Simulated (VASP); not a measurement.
# SnSe2: single point with PBE

SnSe2:

```xyz
3
Lattice="3.8717 0.0000 0.0000 -1.9359 3.3530 0.0000 0.0000 0.0000 6.9880" Properties=species:S:1:pos:R:3 pbc="T T T"
Sn    0.0000    0.0000    0.0000
Se    0.0000    2.2048    1.5725
Se    1.9359    1.0871    5.3719
```

This cell differs from its parent crystal: all Se atoms moved +0.037 Å, as atom 2 towards its neighbour atom 1 (Sn) at 2.746 Å.

- Program: VASP 6.6.1
- Task: single point
- Functional: PBE
- Potentials or basis: VASP PAW PBE potentials, release 64 (Sn_d, Se)
- Cutoff: 520 eV
- k mesh: 12 × 12 × 4
- Occupations: gaussian, width 0.05 eV
- Spin: no spin polarisation

```json
{"Pressure": "0.1 GPa", "Largest force": "0.351 eV/Å", "Band gap on the k mesh": "0.69 eV (least direct gap 1.07 eV)"}
```

Forces on the atoms (eV/Å):
```
Sn   0.000 -0.145 -0.319
Se   0.000  0.082  0.181
Se   0.000  0.063  0.138
```

Levels at points of the mesh, in eV from the valence-band top:
| k point | band 10 | band 11 | band 12 | band 13 | band 14 | band 15 | band 16 | band 17 |
| --- | --- | --- | --- | --- | --- | --- | --- | --- |
| (0.00, 0.00, 0.00) | -0.52 | -0.48 | -0.12 | -0.09 | 1.08 | 3.08 | 4.57 | 4.58 |
| (0.50, 0.00, 0.00) | -2.39 | -2.20 | -0.80 | -0.28 | 0.92 | 3.88 | 5.53 | 5.70 |
| (0.00, 0.50, 0.00) | -2.39 | -2.20 | -0.80 | -0.28 | 0.92 | 3.88 | 5.55 | 5.67 |
| (0.00, 0.00, 0.50) | -0.54 | -0.50 | -0.09 | -0.05 | 1.97 | 3.00 | 4.50 | 4.51 |
| (0.50, 0.00, 0.50) | -2.16 | -2.05 | -0.64 | -0.38 | 0.69 | 4.19 | 4.90 | 5.70 |
| (0.00, 0.50, 0.50) | -2.15 | -2.05 | -0.64 | -0.39 | 0.69 | 4.20 | 4.91 | 5.74 |

Wall time 5.1 min on 1 thread of Intel(R) Xeon(R) Platinum 8488C (Sapphire Rapids), on a shared host, peak memory 0.42 GiB.

Caveat: the cell differs from its parent crystal (all Se atoms moved +0.037 Å, as atom 2 towards its neighbour atom 1 (Sn) at 2.746 Å); semilocal functionals underestimate gaps, and a narrow one can read as zero; spin-orbit coupling is left out, which moves the levels of the heavy elements; this functional lacks dispersion, which binds layers or chains, so the pressure and a relaxed spacing across them are unreliable. A k mesh can miss the band edges.
